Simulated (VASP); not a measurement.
# CoSbH4 (Cmmm) in VASP: a series of runs, part 2 of 2

VASP 6.6.1. Earlier steps stand in the parts before.

### Step 4. Relaxation of cell and atoms, PBE

This run uses another cell than the first one, of 14.19 Å³/atom.

INCAR

```
SYSTEM = CoSbH4
PREC = Accurate
ENCUT = 600
EDIFF = 1E-6
ISMEAR = 0
SIGMA = 0.1
LREAL = .FALSE.
LASPH = .TRUE.
NELM = 60
ALGO = Normal
ISIF = 3
LWAVE = .FALSE.
LCHARG = .FALSE.
GGA = PE
IBRION = 2
NSW = 60
EDIFFG = -0.01
```

KPOINTS

```
Automatic mesh
0
G
  8 8 6
  0 0 0
```

POSCAR

```
CoSbH4
1.0
    2.6303762957     -2.6830382606      0.0000000000
    2.6303762957      2.6830382606      0.0000000000
    0.0000000000      0.0000000000      6.0337893808
Co Sb H
1 1 4
Direct
    0.5000000000      0.5000000000      0.5000000000
    0.0000000000      0.0000000000      0.5000000000
    0.5831081499      0.5831081499      0.7559306821
    0.4168918501      0.4168918501      0.7559306821
    0.4168918501      0.4168918501      0.2440693179
    0.5831081499      0.5831081499      0.2440693179
```

Potentials or basis: VASP PAW PBE potentials, release 64 (Co, Sb, H).

The run is started by

```sh
$ cat potpaw_PBE.64/Co/POTCAR potpaw_PBE.64/Sb/POTCAR potpaw_PBE.64/H/POTCAR > POTCAR
$ mpirun -np 1 vasp_std > vasp.out
```

Wall time 19 min (1 thread of Intel Xeon Platinum 8559C (Emerald Rapids), shared host); peak memory 0.31 GiB.

It converged, with:

```
Free energy                           : -22.9619 eV
Relaxed volume                        : 12.16 Å³/atom
Relaxed cell                          : a = 3.748 Å, b = 3.748 Å, c = 5.196 Å, α = 90.00°, β = 90.00°, γ = 91.34°
Space group after relaxing (to 0.1 Å) : Cmmm (No. 65)
Energy gained by relaxing             : 9.3 meV/atom
Ionic steps                           : 36
Pressure after relaxing               : 0.0 GPa
Largest force after relaxing          : 0.007 eV/Å
Band gap on the k mesh                : zero (bands 9 and 10 overlap by 0.96 eV)
```

Forces on the atoms (eV/Å):
```
Co   0.000  0.000  0.000
Sb   0.000  0.000  0.000
H    0.000  0.000  0.007
H    0.000  0.000  0.007
H    0.000  0.000 -0.007
H    0.000  0.000 -0.007
```

The path:
| step | energy change (eV) | largest force (eV/Å) | pressure (GPa) | volume (Å³) |
| --- | --- | --- | --- | --- |
| 1 | 0.0000 | 0.0766 | -0.26 | 85.17 |
| 2 | -0.0009 | 0.0618 | 0.01 | 84.88 |
| 3 | -0.0009 | 0.0626 | 0.00 | 84.88 |
| 4 | -0.0016 | 0.0474 | -0.06 | 84.75 |
| 5 | -0.0026 | 0.0064 | -0.11 | 84.36 |
| 6 | -0.0033 | 0.0045 | -0.07 | 84.22 |
| 7 | -0.0053 | 0.0044 | -0.09 | 83.81 |
| 8 | -0.0092 | 0.0160 | -0.17 | 82.98 |
| 9 | -0.0173 | 0.0384 | -0.22 | 81.33 |
| 10 | -0.0326 | 0.0786 | -0.33 | 77.99 |
| 11 | -0.0293 | 0.1615 | 0.29 | 71.26 |
| 12 | -0.0383 | 0.1521 | 0.02 | 75.05 |
| 13 | -0.0365 | 0.1771 | 0.16 | 72.83 |
| 14 | -0.0380 | 0.1722 | 0.14 | 73.51 |
| 15 | -0.0386 | 0.1661 | 0.12 | 73.38 |
| 16 | -0.0399 | 0.1476 | 0.08 | 73.00 |
| 17 | -0.0410 | 0.1097 | 0.02 | 72.24 |
| 18 | -0.0421 | 0.1036 | 0.01 | 72.27 |
| 19 | -0.0453 | 0.0856 | -0.01 | 72.36 |
| 20 | -0.0501 | 0.0537 | 0.01 | 72.55 |
| 21 | -0.0539 | 0.0525 | 0.10 | 72.90 |
| 22 | -0.0544 | 0.0320 | 0.06 | 72.96 |
| 23 | -0.0552 | 0.0402 | -0.15 | 73.12 |
| 24 | -0.0556 | 0.0028 | -0.12 | 73.08 |
| 25 | -0.0557 | 0.0200 | -0.02 | 73.05 |
| 26 | -0.0557 | 0.0152 | -0.02 | 73.06 |
| 27 | -0.0557 | 0.0144 | -0.18 | 73.06 |
| 28 | -0.0557 | 0.0226 | 0.07 | 72.92 |
| 29 | -0.0557 | 0.0213 | 0.10 | 72.94 |
| 30 | -0.0557 | 0.0198 | 0.08 | 72.97 |
| 31 | -0.0557 | 0.0168 | 0.03 | 73.01 |
| 32 | -0.0557 | 0.0177 | -0.03 | 73.00 |
| 33 | -0.0557 | 0.0190 | 0.01 | 72.98 |
| 34 | -0.0557 | 0.0193 | 0.02 | 72.97 |
| 35 | -0.0557 | 0.0196 | 0.03 | 72.97 |
| 36 | -0.0558 | 0.0073 | 0.01 | 72.96 |

Final structure:
```
CELL_PARAMETERS angstrom
2.61895 -2.68073 0.00000
2.61895 2.68073 0.00000
0.00000 0.00000 5.19586
ATOMIC_POSITIONS crystal
Co 0.50000 0.50000 0.50000
Sb 0.00000 0.00000 0.50000
H 0.58405 0.58405 0.79465
H 0.41595 0.41595 0.79465
H 0.41595 0.41595 0.20535
H 0.58405 0.58405 0.20535
```

Levels at points of the mesh, in eV from the Fermi level:
| k point | band 6 | band 7 | band 8 | band 9 | band 10 | band 11 | band 12 | band 13 |
| --- | --- | --- | --- | --- | --- | --- | --- | --- |
| (0.00, 0.00, 0.00) | -1.63 | -1.40 | -0.91 | -0.23 | 0.20 | 0.21 | 2.59 | 5.91 |
| (0.50, 0.00, 0.00) | -2.59 | -1.85 | -1.11 | 0.51 | 1.06 | 1.94 | 3.62 | 4.53 |
| (0.50, 0.50, 0.00) | -2.84 | -1.94 | -1.31 | -0.95 | -0.36 | 0.29 | 3.77 | 3.88 |
| (0.00, 0.00, 0.50) | -1.66 | -1.40 | -0.65 | -0.53 | 0.31 | 0.46 | 4.76 | 5.56 |
| (0.50, 0.00, 0.50) | -2.58 | -1.91 | -1.09 | -0.17 | 2.41 | 3.73 | 3.83 | 5.46 |
| (0.50, 0.50, 0.50) | -3.06 | -2.03 | -1.19 | -0.95 | -0.45 | -0.32 | 2.44 | 3.83 |

Caveat: spin-orbit coupling is left out, which moves the levels of the heavy elements; the run has no spin polarisation. Spin polarisation is off, so any magnetic state and its effect on volume and gap are missing.

### Step 5. Relaxation of cell and atoms, PBE, collinear spin, ferromagnetic start

This run uses another cell than the first one, of 11.50 Å³/atom.

INCAR

```
PREC = Accurate
ENCUT = 600
EDIFF = 1E-7
ISMEAR = 0
SIGMA = 0.2
LREAL = F
LASPH = T
NELM = 150
ALGO = Normal
ISIF = 3
LWAVE = F
LCHARG = F
ISPIN = 2
MAGMOM = 3 0 0 0 0 0
LORBIT = 11
LMAXMIX = 4
GGA = PE
IBRION = 2
NSW = 36
EDIFFG = -0.08
```

KPOINTS

```
regular mesh
0
Gamma
  5 5 3
```

POSCAR

```
CoSbH4
1.0
    1.9981563700     -2.8646995900      0.0000000000
    1.9981563700      2.8646995900      0.0000000000
    0.0000000000      0.0000000000      6.0284329600
Co Sb H
1 1 4
Direct
    0.5000000000      0.5000000000      0.5000000000
    0.0000000000      0.0000000000      0.5000000000
    0.7201629200      0.7201629200      0.7851251300
    0.2798370800      0.2798370800      0.7851251300
    0.2798370800      0.2798370800      0.2148748700
    0.7201629200      0.7201629200      0.2148748700
```

Potentials or basis: VASP PAW PBE potentials, release 64 (Co, Sb, H).

The run is started by

```sh
$ cat potpaw_PBE.64/Co/POTCAR potpaw_PBE.64/Sb/POTCAR potpaw_PBE.64/H/POTCAR > POTCAR
$ mpirun -np 1 vasp_std > vasp.out
```

OUTCAR:

```text
PREC = Accurate
   ENCUT = 600
   EDIFF = 1E-7
   ISMEAR = 0
   LREAL = F
   LASPH = T
   NELM = 150
   ISIF = 3
   ISPIN = 2
   LORBIT = 11
   GGA = PE
   IBRION = 2
   NSW = 36
   EDIFFG = -0.08

 ion  position               nearest neighbor table
   1  0.500  0.500  0.500-   3 1.93   4 1.93   5 1.93   6 1.93   2 2.00   2 2.00   2 2.86   2 2.86

   2  0.000  0.000  0.500-   1 2.00   1 2.00   4 2.05   5 2.05   6 2.05   3 2.05   1 2.86   1 2.86

   3  0.720  0.720  0.785-   1 1.93   2 2.05
   4  0.280  0.280  0.785-   1 1.93   2 2.05
   5  0.280  0.280  0.215-   1 1.93   2 2.05
   6  0.720  0.720  0.215-   1 1.93   2 2.05

  LATTYP: Found a base centered orthorhombic cell.
 ALAT       =     3.9963127400
 B/A-ratio  =     1.4336713748
 C/A-ratio  =     1.5084987968

  Lattice vectors:

 A1 = (   1.9981563700,  -2.8646995900,   0.0000000000)
 A2 = (   1.9981563700,   2.8646995900,   0.0000000000)
 A3 = (   0.0000000000,   0.0000000000,   6.0284329600)

Analysis of symmetry for initial positions (statically):
=====================================================================
 Subroutine PRICEL returns:
 Original cell was already a primitive cell.

 Routine SETGRP: Setting up the symmetry group for a
 base centered orthorhombic supercell.

 Subroutine GETGRP returns: Found  8 space group operations
[... 962 lines left out ...]

[... ionic steps 4 to 11 ...]

--------------------------------------- Ionic step       12  -------------------------------------------

 number of electron      17.9999986 magnetization       0.0000080

 number of electron      17.9999986 magnetization      -0.0000077
[... 81 lines left out ...]
 number of electron      17.9999992 magnetization      -0.0000047

 number of electron      17.9999992 magnetization       0.0000014

 Free energy of the ion-electron system (eV)
  ---------------------------------------------------
  ext. energy  EPLUGINS =         0.00000000
  ---------------------------------------------------
  free energy    TOTEN  =       -22.60344218 eV

  energy without entropy =      -22.56440599  energy(sigma->0) =      -22.58392409

 E-fermi :   3.8784     XC(G=0):  -9.2694

 val. band max:        3.8197408591   @ k =   0.4000   0.4000   0.0000
 cond. band min:       3.9172786006   @ k =   0.4000   0.2000   0.3333
 fundamental gap:      0.0975377414
 Fermi energy:         3.8783746799

 spin component 1

 k-point     1 :       0.0000    0.0000    0.0000
  band No.  band energies     occupation
      1      -7.6532      1.00000
      2      -0.9085      1.00000
      3      -0.1536      1.00000
      4       0.3840      1.00000
      5       0.9454      1.00000
      6       2.1371      1.00000
      7       2.5400      1.00000
      8       2.7156      1.00000
      9       4.0681      0.08988
     10       5.0977      0.00000
     11       7.5843      0.00000
[... 668 lines left out ...]
  FREE ENERGIE OF THE ION-ELECTRON SYSTEM (eV)
  ---------------------------------------------------
  free  energy   TOTEN  =       -22.6034421824 eV

  energy  without entropy=      -22.5644059935  energy(sigma->0) =      -22.58392409

 reached required accuracy - stopping structural energy minimisation

 total charge

# of ion       s       p       d       tot
------------------------------------------
    1        0.528   0.690   7.482   8.699
    2        1.196   1.061   0.076   2.332
    3        0.513   0.016   0.000   0.529
    4        0.513   0.016   0.000   0.529
    5        0.513   0.016   0.000   0.529
    6        0.513   0.016   0.000   0.529
--------------------------------------------------
tot          3.776   1.815   7.557  13.148

 magnetization (x)

# of ion       s       p       d       tot
------------------------------------------
    1        0.000   0.000   0.000   0.000
    2        0.000  -0.000   0.000   0.000
    3       -0.000   0.000   0.000  -0.000
    4       -0.000   0.000   0.000  -0.000
    5       -0.000   0.000   0.000  -0.000
    6       -0.000   0.000   0.000  -0.000
--------------------------------------------------
tot          0.000  -0.000   0.000   0.000
```

CONTCAR:

```text
CoSbH4
   1.00000000000000
     2.7850548340633798   -2.4898925248756036    0.0000000000000000
     2.7850548340633798    2.4898925248756036    0.0000000000000000
     0.0000000000000000    0.0000000000000000    4.7277251173871697
  Co              Sb              H
     1     1     4
Direct
     0.5000000000000000    0.5000000000000000    0.5000000000000000
     0.0000000000000000    0.0000000000000000    0.5000000000000000
     0.6734268436077396    0.6734268436077396    0.7567576486351254
     0.3265731563922602    0.3265731563922602    0.7567576486351254
     0.3265731563922602    0.3265731563922602    0.2432423513648748
     0.6734268436077396    0.6734268436077396    0.2432423513648748

  0.00000000E+00  0.00000000E+00  0.00000000E+00
  0.00000000E+00  0.00000000E+00  0.00000000E+00
  0.00000000E+00  0.00000000E+00  0.00000000E+00
  0.00000000E+00  0.00000000E+00  0.00000000E+00
  0.00000000E+00  0.00000000E+00  0.00000000E+00
  0.00000000E+00  0.00000000E+00  0.00000000E+00
```

Run time: 5.8 min. Hardware: 1 thread of Intel Xeon Platinum 8559C (Emerald Rapids), shared host; peak memory 0.25 GiB.

What came out:

| Item | Value |
| --- | --- |
| Free energy | -22.6034 eV |
| Relaxed volume | 10.93 Å³/atom |
| Relaxed cell | a = 3.736 Å, b = 3.736 Å, c = 4.728 Å, α = 90.00°, β = 90.00°, γ = 83.59° |
| Space group after relaxing (to 0.1 Å) | Cmmm (No. 65) |
| Energy gained by relaxing | 879.5 meV/atom |
| Ionic steps | 14 |
| Pressure after relaxing | 0.5 GPa |
| Largest force after relaxing | 0.050 eV/Å |
| Band gap on the k mesh | zero (filled and empty bands overlap) |
| Net moment | 0.00 μB per cell |
| Valence electrons inside the program's atomic spheres | Co 8.70; Sb 2.33; H 0.53 |

Forces in eV/Å, atoms in the order of the input:
```
Co   0.000  0.000  0.000
Sb   0.000  0.000  0.000
H   -0.050  0.000  0.009
H    0.050  0.000  0.009
H    0.050  0.000 -0.009
H   -0.050  0.000 -0.009
```

Step by step:
```
step  energy change (eV)  largest force (eV/Å)  pressure (GPa)  volume (Å³)
   1              0.0000                1.2111           21.34        69.01
   2             -3.5149                1.4418          -10.69        82.81
   3             -3.4418                1.3664           -8.74        80.28
   4             -3.5047                1.4217          -10.23        82.13
   5             -4.5155                1.0424           -5.71        73.91
   6             -4.8818                0.5905            1.02        67.24
   7             -4.8828                0.5981            1.96        66.60
   8             -5.0970                0.4236            1.36        65.77
   9             -5.2171                0.3909            2.21        64.43
  10             -5.2445                0.3142           -1.74        66.51
  11             -5.2547                0.1714           -0.48        65.79
  12             -5.2641                0.1448           -0.01        65.55
  13             -5.2706                0.1006            0.89        65.12
  14             -5.2771                0.0504            0.49        65.57
```

Final structure:
```
CELL_PARAMETERS angstrom
2.78505 -2.48989 0.00000
2.78505 2.48989 0.00000
0.00000 0.00000 4.72773
ATOMIC_POSITIONS crystal
Co 0.50000 0.50000 0.50000
Sb 0.00000 0.00000 0.50000
H 0.67343 0.67343 0.75676
H 0.32657 0.32657 0.75676
H 0.32657 0.32657 0.24324
H 0.67343 0.67343 0.24324
```

Caveat: the k points lie up to 0.44 Å⁻¹ apart in the final cell, too coarse for converged energies and pressures of a metal; the moments typed at the start vanished in this run; a cell axis changed by over 15 % at a fixed basis, so the end point is rough; spin-orbit coupling is left out, which moves the levels of the heavy elements; the relaxation stopped at a loose force limit of 0.08 eV/Å, so its end isn't a converged minimum.

### Step 6. The runs side by side

| task | potentials or basis | cell | k mesh | cutoff (eV) | gap on the mesh (eV) | pressure (GPa) | largest force (eV/Å) |
| --- | --- | --- | --- | --- | --- | --- | --- |
| single point | VASP PAW PBE potentials, release 64 (Co_sv, Sb_d_GW, H) | a = 3.753, b = 3.753, c = 5.174 Å, angles 90.0, 90.0, 91.3°, 6 atoms, atomic positions A | 8 × 8 × 6 | 690 | none | -0.3 | 0.01 |
| single point | VASP PAW PBE potentials, release 64 (Co_sv, Sb_d_GW, H) | a = 3.775, b = 3.775, c = 4.677 Å, angles 90.0, 90.0, 97.9°, 6 atoms, atomic positions B | 8 × 8 × 8 | 690 | none | -0.2 | - |
| relaxation of cell and atoms | VASP PAW PBE potentials, release 64 (Co, Sb, H) | relaxed from a = 3.757, b = 3.757, c = 6.034 Å, angles 90.0, 90.0, 91.1°, 6 atoms, atomic positions C | 8 × 8 × 6 | 600 | none | 0.0 | 0.01 |

Alike in all rows: level PBE; no spin polarisation; smearing gaussian 0.1 eV.

Caveats: spin-orbit coupling is left out, which moves the levels of the heavy elements; the run has no spin polarisation.

Absolute energies hang on the potentials; compare differences alone.

The gap in the log of VASP goes by the Fermi energy; the results here count the filled bands.